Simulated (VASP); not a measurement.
NiGe8: single point with PBEsol

NiGe8, a slab with vacuum:

```
Ge Ni
1.0
     3.99697    0.00000    0.00000
    -1.99848    3.46148    0.00000
     0.00000    0.00000   29.72453
Ge Ni
8 1
Direct
  0.33333 0.66667 0.28596
  0.66667 0.33333 0.31388
  0.66667 0.33333 0.39692
  0.33333 0.66667 0.42484
  0.33333 0.66667 0.50849
  0.66667 0.33333 0.53622
  0.66667 0.33333 0.61935
  0.33333 0.66667 0.67049
  0.00000 0.00000 0.64659
```

```json
{
 "Program": "VASP 6.6.1",
 "Task": "single point",
 "Functional": "PBEsol",
 "Potentials or basis": "VASP PAW PBE potentials, release 64 (Ge_d, Ni)",
 "Cutoff": "520 eV",
 "k mesh": "9 × 9 × 1",
 "Occupations": "gaussian, width 0.1 eV",
 "Spin": "collinear spin, ferromagnetic start",
 "Starting moments": "[0.0, 0.0, 0.0, 0.0, 0.0, 0.0, 0.0, 0.0, 2.0] μB",
 "Dipole correction": "yes",
 "Further INCAR settings": "ALGO = Normal; EDIFF = 1e-06; NBANDS = 75"
}
```

```json
{
  "Largest force": "0.311 eV/Å",
  "Net moment": "0.71 μB per cell",
  "Site moments": "Ge +0.21, +0.05, +0.02, +0.01, +0.00 (each value once); Ni +0.01 μB",
  "Valence electrons inside the program's atomic spheres": "Ge 12.31, 12.39, 12.40, 12.34, 12.27 (each value once); Ni 9.39"
}
```

Forces on the atoms (eV/Å):
```
Ge   0.000  0.000  0.067
Ge   0.000  0.000 -0.311
Ge   0.000  0.000  0.166
Ge   0.000  0.000  0.075
Ge   0.000  0.000 -0.024
Ge   0.000  0.000  0.026
Ge   0.000  0.000 -0.011
Ge   0.000  0.000  0.012
Ni   0.000  0.000  0.000
```

Levels at points of the mesh, in eV from the Fermi level:
Spin up:
```
           k point  band 58  band 59  band 60  band 61  band 62  band 63  band 64  band 65  band 66  band 67
(0.00, 0.00, 0.00)     0.21     0.21     0.40     0.60     1.06     1.55     1.84     2.11     2.11     2.78
```
Spin down:
```tsv
k point	band 58	band 59	band 60	band 61	band 62	band 63	band 64	band 65
(0.00, 0.00, 0.00)	0.30	0.30	0.50	0.75	1.16	1.68	1.87	2.12
```

Run time: 18 min on 4 MPI ranks on AMD EPYC 7R43 64-Core Processor (Zen 3) (shared host), peak memory 0.96 GiB a rank.

Caveat: the PAW data sets were made with another functional, which shifts forces and pressure a little.
